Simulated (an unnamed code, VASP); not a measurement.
Given: the input of a run of the unnamed code on HgTe.

input.yaml

```yaml
crystal:
  lattice:
    - [0.0, 3.2145, 3.2145]
    - [3.2145, 0.0, 3.2145]
    - [3.2145, 3.2145, 0.0]
  atoms:
    - { symbol: Hg, position: [0.0, 0.0, 0.0] }
    - { symbol: Te, position: [0.75, 0.75, 0.75] }
hamiltonian:
  xc: { exchange: r2scan, correlation: r2scan, exx: { coeff: 0.35 } }
  pseudopotentials: { kind: paw }
kpoints:
  mp_grid: { grid: [4, 4, 4] }
scf:
  occupations: { method: fermi_dirac, width: 0.05 }
output:
  forces: true
  stress: true
  eigenvalues: true
```

Potentials or basis: unnamed-code PAW.

The run is started by

```sh
$ dft run input.yaml --threads 2 --pin off --max-ram 5632MiB --backend cpu --events-out ev --progress --plain --runs-dir out
```

Problem. Translate it to VASP 6.6.1. Potentials there: VASP PAW PBE potentials, release 64 (Hg, Te).

Solution. As run (the cutoff follows the program's own potentials):

File POSCAR:

```
HgTe
1.0
    0.0000000000      3.2145000000      3.2145000000
    3.2145000000      0.0000000000      3.2145000000
    3.2145000000      3.2145000000      0.0000000000
Hg Te
1 1
Direct
    0.0000000000      0.0000000000      0.0000000000
    0.7500000000      0.7500000000      0.7500000000
```

Contents of INCAR.step1:

```
SYSTEM = HgTe
  ALGO = Normal
  EDIFF = 1E-5
  ENCUT = 520
  GGA = PE
  ISIF = 2
  ISMEAR = -1
  LASPH = .TRUE.
  LCHARG = .FALSE.
  LREAL = .FALSE.
  LWAVE = .TRUE.
  NBANDS = 16
  NELM = 80
  PREC = Accurate
  SIGMA = 0.05
```

INCAR.step2

```
SYSTEM = HgTe
  AEXX = 0.35
  ALGO = Normal
  EDIFF = 1E-6
  ENCUT = 520
  ISIF = 2
  ISMEAR = -1
  ISTART = 1
  LASPH = .TRUE.
  LCHARG = .FALSE.
  LHFCALC = .TRUE.
  LMIXTAU = .TRUE.
  LREAL = .FALSE.
  LWAVE = .FALSE.
  METAGGA = R2SCAN
  NBANDS = 16
  NELM = 80
  PREC = Accurate
  PRECFOCK = Normal
  SIGMA = 0.05
```

File KPOINTS:

```
k-points
0
G
  4 4 4
  0 0 0
```

Potentials or basis: VASP PAW PBE potentials, release 64 (Hg, Te).

Launch:

```sh
$ cat potpaw_PBE.64/Hg/POTCAR potpaw_PBE.64/Te/POTCAR > POTCAR
$ cp INCAR.step1 INCAR
$ mpirun -np 1 vasp_std > vasp.out
$ cp INCAR.step2 INCAR
$ mpirun -np 1 vasp_std > vasp.out
```

Both were run:

|  | VASP | unnamed code | unnamed code less VASP |
| --- | --- | --- | --- |
| gap on the k mesh at the Fermi level (eV) | 1.38 | 1.42 | +0.043 |
| least direct gap on the mesh (eV) | 1.38 | 1.42 | +0.043 |
| pressure (GPa) | 1.6 | 1.9 | +0.32 |

VASP's potentials were made for PBE, not for r2SCAN-based global hybrid. VASP's potentials hold 18 valence electrons a cell and the unnamed code's 36, so a difference there can come from the potentials and not from the codes.

The k mesh is coarse, so the values compare programs but aren't converged. Spin-orbit coupling is off throughout.

How long it took:

- unnamed code: 24 s of wall time on 2 threads of an Arm Neoverse V2, started by `dft run input.yaml --threads 2 --pin off --max-ram 5632MiB --backend cpu --events-out ev --progress --plain --runs-dir out`.

Each run was timed once on a host shared with other jobs, which can slow it. A time includes anything else that the run computed. The unnamed code was a development build. These times show the scale of the cost.
